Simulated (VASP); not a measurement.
Set up this calculation in VASP 6.6.1, as the native input.

```
Task                   : single point
Functional             : PBE
Potentials or basis    : VASP PAW PBE potentials, release 64 (Si, Ge_d, C)
Cutoff                 : 520 eV
k mesh                 : 1 × 1 × 1
Occupations            : fermi-dirac, width 0.01 eV
Spin                   : no spin polarisation
Dipole correction      : no
Further INCAR settings : LREAL = Auto; ALGO = Normal; EDIFF = 1e-06; NBANDS = 88
```

The structure of Si15GeC15 (a cell with a defect) (vacancy hop of C beside Ge) lies in POSCAR:

```
Si15GeC15
1.0
   -4.3797050000      4.3797050000     -4.3797050000
    4.3797050000      4.3797050000      4.3797050000
    4.3797050000     -4.3797050000     -4.3797050000
Si Ge C
15 1 15
Direct
    0.0029539194      0.0031556023      0.7391310917
   -0.0058638832      0.2509294923      0.5013647931
    0.0042631173      0.5048514908      0.2560099596
   -0.0022972063      0.7353015104      0.0009282208
    0.2507337239     -0.0056941138      0.5014008293
    0.2509561285      0.4944003030     -0.0005068836
    0.2477554485      0.7483419636      0.7438127213
    0.5046368279      0.0044407169      0.2559724563
    0.4941855002      0.2511498628     -0.0005618408
    0.5059114452      0.5060912268      0.7582655503
    0.4950687802      0.7514104480      0.5003479593
    0.7351127153     -0.0020575776      0.0009684267
    0.7481246723      0.2480054524      0.7438382811
    0.7512318901      0.4953417163      0.5004013292
    0.7485370160      0.7487982254      0.2429030768
    0.2413528300      0.2415532750      0.2405464138
    0.0001176424      0.2502664289      0.7544218926
    0.0000159414      0.4995226382      0.4998176349
   -0.0011192548      0.7527882895      0.2500371097
    0.2500352481      0.0003332695      0.7544373041
    0.2463342732      0.2465191117      0.5083420072
    0.2466072473      0.5037126720      0.2460445169
    0.2506629302      0.7532757858      0.0002479245
    0.4993327405      0.0002606083      0.4998144330
    0.5035021192      0.2468245401      0.2460264214
    0.5004066385      0.5006219573      0.0013855854
    0.5023310957      0.7495839323      0.7501202407
    0.7525825908     -0.0008586702      0.2500523657
    0.7530666095      0.2508815513      0.0002517104
    0.7493850234      0.5025468418      0.7501134053
    0.7492375001      0.7494713444      0.5038417362
```

These files were run (other wordings do the same):

INCAR

```
SYSTEM = Si15GeC15
PREC = Accurate ; ENCUT = 520
EDIFF = 1E-6 ; ISMEAR = -1
SIGMA = 0.01 ; LREAL = Auto
LASPH = .TRUE. ; NELM = 120
ALGO = Normal ; ISIF = 2
LWAVE = .FALSE. ; LCHARG = .FALSE.
GGA = PE ; NBANDS = 88
GGA_COMPAT = .FALSE.
```

KPOINTS

```
regular mesh
0
G
  1 1 1
  0 0 0
```

Potentials or basis: VASP PAW PBE potentials, release 64 (Si, Ge_d, C).

The run is started by

```bash
$ cat potpaw_PBE.64/Si/POTCAR potpaw_PBE.64/Ge_d/POTCAR potpaw_PBE.64/C/POTCAR > POTCAR
$ mpirun -np 1 vasp_gam > vasp.out
```

Results of the run:

The pressure is 1.1 GPa and the largest force is 0.025 eV/Å. The band gap on the k mesh is 0.30 eV.

Caveat: the k points lie up to 1.01 Å⁻¹ apart.

Run time: 2 min on 1 thread of Intel Xeon 8259CL (shared host), peak memory 0.4 GiB.
